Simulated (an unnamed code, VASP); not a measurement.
LiF in VASP and in the unnamed code

```
Li F
1.0
     0.00000    2.01400    2.09456
     2.01400    0.00000    2.09456
     2.01400    2.01400    0.00000
Li F
1 1
Direct
  0.00000 0.00000 0.00000
  0.50000 0.50000 0.50000
```

Change from the starting cell: strain +0.000 along x and y, +0.040 along z, atoms carried along.

Alike in both runs: task single point; functional r2SCAN; k mesh 10 × 10 × 10; occupations gaussian, width 0.05 eV; no spin polarisation.

|  | VASP | unnamed code |
| --- | --- | --- |
| version | VASP 6.6.1 | unnamed code |
| potentials or method | VASP PAW PBE potentials, release 64 (Li_sv, F) | scalar-relativistic, plane waves, PAW |
| plane-wave cutoff (eV) | 520 | 500 |
| valence electrons in the cell | 10 | 10 |

```csv
,VASP,unnamed code,unnamed code less VASP
gap on the k mesh at the Fermi level (eV),9.84,9.65,-0.186
least direct gap on the mesh (eV),9.84,9.65,-0.186
```

VASP's potentials were made for PBE, not for r2SCAN.

Noted on VASP's run: the cutoff is under 1.25 times that of the potentials, so the pressure is a little rough.

Cost of the runs:

|  | VASP | unnamed code |
| --- | --- | --- |
| wall time | not given | 4.6 s |
| run on | 1 core | 1 thread |
| processor | Intel Xeon Platinum 8488C (Sapphire Rapids) | not recorded |
| launch command | `mpirun -np 1 vasp_std > vasp.out` | `dft run input.yaml --threads 1 --pin off --max-ram 1228MiB --backend cpu --events-out ev --progress --plain --runs-dir out` |

Each run was timed once on a shared host, so it is rough. A run may also have computed things that aren't shown. The unnamed code was a development build.
